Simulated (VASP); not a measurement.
Input of a VASP 6.6.1 run:

INCAR

```
SYSTEM = Ge
PREC = Accurate
ENCUT = 600
EDIFF = 1E-8
ISMEAR = -1
SIGMA = 0.08
LREAL = .FALSE.
LASPH = .TRUE.
NELM = 60
ALGO = Normal
ISIF = 3
LWAVE = .FALSE.
LCHARG = .FALSE.
GGA = PS
NBANDS = 21
IBRION = 6
NFREE = 2
POTIM = 0.015
NSW = 1
```

KPOINTS

```
Automatic mesh
0
G
  14 14 14
  0 0 0
```

File POSCAR:

```
Ge
1.0
    0.0000000000      2.8381774085      2.8381774085
    2.8381774085      0.0000000000      2.8381774085
    2.8381774085      2.8381774085      0.0000000000
Ge
2
Direct
    0.5000000000      0.5000000000      0.5000000000
    0.7500000000      0.7500000000      0.7500000000
```

Potentials or basis: VASP PAW PBE potentials, release 64 (Ge_d).

Command:

```console
$ cat potpaw_PBE.64/Ge_d/POTCAR > POTCAR
$ mpirun -np 1 vasp_std > vasp.out
```

**Question.** What does it give for the elastic constants C11, C12, C44?

**Answer.** 113, 44, 57 GPa.

**Question.** What does it give for the Voigt bulk modulus?

**Answer.** 67 GPa.

**Question.** Estimate the highest phonon frequency at Γ.

**Answer.** 284 cm⁻¹.

Elastic tensor in Voigt notation (GPa, in the Cartesian axes of the cell as first typed):
```
113  44  44   0   0   0
 44 113  44   0   0   0
 44  44 113   0   0   0
  0   0   0  57   0   0
  0   0   0   0  57   0
  0   0   0   0   0  57
```

Caveat: the PAW data sets were made with another functional, which shifts forces and pressure a little.

Cost: the PBEsol elastic-constant run behind this (2 atoms in its input) took 1.8 h of wall time on one MPI rank of virtual AMD Turin. The host was shared with other jobs, which can slow a run.
